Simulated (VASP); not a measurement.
Runs of VASP 6.6.1 on SiC. The structure is that of space group P2_1 (No. 4), or close to it. The cells are those of the table. 

```tsv
cell	gap on the mesh (eV)	pressure (GPa)	largest force (eV/Å)
a = 3.075, b = 5.048, c = 10.693 Å, angles 90.0, 85.1, 90.0°, 16 atoms	1.32	(b)	2.03
a = 3.075, b = 5.048, c = 10.657 Å, angles 90.0, 88.3, 90.0°, 16 atoms	2.54	(c)	0.93
a = 3.075, b = 5.048, c = 10.724 Å, angles 90.0, 83.4, 90.0°, 16 atoms	1.17	-1.7	1.41
a = 3.075, b = 5.048, c = 10.671 Å, angles 90.0, 86.7, 90.0°, 16 atoms	(a)	-0.8	1.74
```

Alike in all rows: task single point; level r2SCAN; potentials or basis VASP PAW PBE potentials, release 64 (Si, C); no spin polarisation; k mesh 7 × 5 × 2; cutoff (eV) 520; smearing gaussian 0.05 eV.

Fill in the values left out.

(a) 2.00; (b) -1.2; (c) -0.4.

Caveats: the PAW data sets were made with another functional, which shifts forces and pressure a little; the stress differs along the axes, from -8 to 7 GPa (at least some runs); the stress differs along the axes, from -5 to 4 GPa (at least some runs); the stress differs along the axes, from -4 to 2 GPa (at least some runs).

A k mesh can miss the band edges.

Cost: 4 timed runs behind this (r2SCAN single point; inputs of 16 atoms) took 17 to 19 min of wall time each, on one MPI rank of Intel Xeon 8259CL. Launch command: `mpirun -np 1 vasp_std > vasp.out`. The hosts were shared with other jobs, which can slow a run.
